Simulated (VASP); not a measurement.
Crystal: Fe2Co3.

```xyz
10
Lattice="2.5080 0.0000 0.0000 -1.2540 2.1720 0.0000 0.0000 0.0000 19.8442" Properties=species:S:1:pos:R:3 pbc="T T T"
Fe    0.0000    1.4480    0.0000
Fe    1.2540    0.7240    5.9533
Fe    1.2540    0.7240    9.9221
Fe    1.2540    0.7240   13.8910
Co    0.0000    1.4480    3.9688
Co    0.0000    1.4480    7.9377
Co    0.0000    1.4480   11.9065
Co    0.0000    1.4480   15.8754
Co    1.2540    0.7240    1.9844
Co    1.2540    0.7240   17.8598
```

| Item | Value |
| --- | --- |
| Program | VASP 6.6.1 |
| Task | relaxation of cell and atoms |
| Functional | PBE |
| Potentials or basis | VASP PAW PBE potentials, release 64 (Fe, Co) |
| Cutoff | 600 eV |
| k mesh | 6 × 6 × 1 |
| Occupations | gaussian, width 0.1 eV |
| Spin | collinear spin, ferromagnetic start |
| Starting moments | [4.0, 4.0, 4.0, 4.0, 3.0, 3.0, 3.0, 3.0, 3.0, 3.0] μB |

At the start: pressure 9.7 GPa; volume 10.81 Å³/atom.

Question: How do energy, volume and symmetry change on relaxing?

Answer: Over 16 steps the energy falls by 36.7 meV/atom and the volume is 11.30 Å³/atom (+4.5 %); space group P-6m2 (No. 187, to 0.1 Å) before and after; moment 20.17 μB per cell.

Step by step:
```csv
step,energy change (eV),largest force (eV/Å),pressure (GPa),volume (Å³)
1,0.0000,0.5029,9.67,108.10
2,-0.1373,0.2589,-8.87,118.59
3,-0.2408,0.3463,-2.30,114.32
4,-0.3420,0.2036,-1.23,113.74
5,-0.3543,0.2684,-0.78,113.51
6,-0.3546,0.2798,-0.69,113.46
7,-0.3607,0.1292,0.65,112.64
8,-0.3607,0.1282,0.68,112.64
9,-0.3631,0.0781,-0.08,113.08
10,-0.3631,0.0763,0.09,113.07
11,-0.3639,0.0496,-0.31,113.21
12,-0.3642,0.0477,-0.47,113.32
13,-0.3647,0.0531,-0.32,113.23
14,-0.3654,0.0702,0.15,112.97
15,-0.3658,0.0591,0.16,112.97
16,-0.3665,0.0257,0.14,112.96
```

Final structure:
```yaml
crystal:
  lattice:
    - [2.49333, 0.00000, 0.00000]
    - [-1.24667, 2.15929, 0.00000]
    - [0.00000, 0.00000, 20.98116]
  atoms:
    - { symbol: Fe, position: [0.33333, 0.66667, 0.00000] }
    - { symbol: Fe, position: [0.66667, 0.33333, 0.29851] }
    - { symbol: Fe, position: [0.66667, 0.33333, 0.50000] }
    - { symbol: Fe, position: [0.66667, 0.33333, 0.70149] }
    - { symbol: Co, position: [0.33333, 0.66667, 0.19709] }
    - { symbol: Co, position: [0.33333, 0.66667, 0.39925] }
    - { symbol: Co, position: [0.33333, 0.66667, 0.60075] }
    - { symbol: Co, position: [0.33333, 0.66667, 0.80291] }
    - { symbol: Co, position: [0.66667, 0.33333, 0.10176] }
    - { symbol: Co, position: [0.66667, 0.33333, 0.89824] }
```

Caveat: the k points lie up to 0.48 Å⁻¹ apart in the final cell.

Cost: the PBE cell relaxation behind this (10 atoms in its input) needed 20 min of wall time on one MPI rank of AMD EPYC 9R45 (Zen 5). Command: `mpirun -np 1 vasp_std > vasp.out`. The host was shared with other jobs.
